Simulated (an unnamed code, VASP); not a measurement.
**One calculation of Mg, two programs**

The input INCAR:

```
PREC     = Accurate       # precision mode
ENCUT    = 520            # plane-wave cutoff, eV
EDIFF    = 1E-6           # SCF threshold, eV
ISMEAR   = 0              # smearing method
SIGMA    = 0.15           # smearing width, eV
LREAL    = False          # projectors in reciprocal space
LASPH    = True           # aspherical terms in the spheres
NELM     = 100            # most SCF steps
ALGO     = Fast           # electronic algorithm
ISIF     = 2              # what is computed and relaxed
LWAVE    = False          # write WAVECAR
LCHARG   = True           # write CHGCAR
GGA      = PE             # functional
LELF     = True           # ELF
LVHAR    = True         
NBANDS   = 7              # bands
```

Contents of KPOINTS:

```
regular mesh
0
Gamma
  18 18 16
```

File POSCAR:

```
Mg
1.0
    3.0502998005      0.0000000000      0.0228772485
   -1.5251499003      2.6416371164     -0.0114386243
    0.0228362818      0.0000000000      3.0448375700
Mg
1
Direct
    0.0000000000      0.0000000000      0.0000000000
```

Input for the unnamed code:

```yaml
crystal:
  lattice:
    - [3.0502998005, 0.0, 0.0228772485]
    - [-1.5251499003, 2.6416371164, -0.0114386243]
    - [0.0228362818, 0.0, 3.04483757]
  atoms:
    - { symbol: Mg, position: [0.0, 0.0, 0.0] }
basis:
  ecutwfc: 420
kpoints:
  mp_grid: { grid: [18, 18, 16] }
hamiltonian:
  xc: pbe
scf:
  occupations: { method: gaussian, width: 0.15 }
output:
  forces: true
  stress: true
  eigenvalues: true
```

Change from the starting cell: strain +0.0150 x Voigt [0, 0, 0, 0, 1, 0], atoms carried along.

Alike in both runs: task single point; functional PBE; k mesh 18 × 18 × 16; occupations gaussian, width 0.15 eV; no spin polarisation.

```csv
,VASP,unnamed code
version,VASP 6.6.1,unnamed code
potentials or method,"VASP PAW PBE potentials, release 64 (Mg)","scalar-relativistic, plane waves, PAW"
plane-wave cutoff (eV),520,420
valence electrons in the cell,2,10
```

```csv
,VASP,unnamed code,unnamed code less VASP
gap on the k mesh at the Fermi level (eV),none,none,-
pressure (GPa),1.2,1.3,+0.08
"traceless stress, the component that is largest in VASP (GPa)",-0.41,-0.42,-0.016
```

A gap of «none» marks a metal or a gap that the smearing closes. VASP's potentials hold 2 valence electrons a cell and the unnamed code's 10, so a difference there can come from the potentials and not from the codes.
